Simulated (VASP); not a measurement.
# Ge: single point with PBE0

The system is Ge.

```
Ge
1.0
    -2.60837    2.60837    1.41580
     2.60837   -2.60837    1.41580
     2.60837    2.60837   -1.41580
Ge
2
Direct
  0.50000 0.50000 0.00000
  0.25000 0.75000 0.50000
```

```json
{
  "Program": "VASP 6.6.1",
  "Task": "single point",
  "Functional": "PBE0",
  "Potentials or basis": "VASP PAW PBE potentials, release 64 (Ge_d)",
  "Cutoff": "520 eV",
  "k mesh": "6 × 6 × 6",
  "Occupations": "fermi-dirac, width 0.05 eV",
  "Spin": "no spin polarisation",
  "Dipole correction": "no",
  "Grid for exact exchange (PRECFOCK)": "Normal",
  "Further INCAR settings": "ALGO = Normal; EDIFF = 1e-07; NBANDS = 21",
  "Share of exact exchange": "0.25"
}
```

```json
{
 "Pressure": "-3.2 GPa",
 "Band gap on the k mesh": "zero (bands 14 and 15 overlap by 5.78 eV)"
}
```

Stress tensor (GPa, compression positive):
```
-3.10  0.00  0.00
 0.00 -3.10  0.00
 0.00  0.00 -3.46
```

Levels at points of the mesh, in eV from the Fermi level:
```csv
k point,band 10,band 11,band 12,band 13,band 14,band 15,band 16,band 17,band 18,band 19
"(0.00, 0.00, 0.00)",-28.57,-15.30,-5.17,-3.27,-3.27,3.69,8.33,8.33,8.85,9.14
"(0.50, 0.00, 0.00)",-28.61,-9.62,-7.75,-3.49,-2.86,-2.19,2.87,4.02,6.01,9.49
"(0.50, 0.50, 0.00)",-28.64,-12.35,-12.35,0.59,0.59,2.18,2.18,8.29,8.29,12.08
"(0.50, 0.50, 0.50)",-28.68,-10.54,-10.54,-7.20,-7.20,6.83,6.83,11.86,11.86,16.22
```

Run time: 77 min on 4 MPI ranks on Intel(R) Xeon(R) Platinum 8488C (Sapphire Rapids), with other jobs on the host, peak memory 0.2 GiB a rank.

Caveat: the k points lie up to 0.42 Å⁻¹ apart, too coarse for converged energies and pressures of a metal; the PAW data sets were made with another functional, which shifts forces and pressure a little.
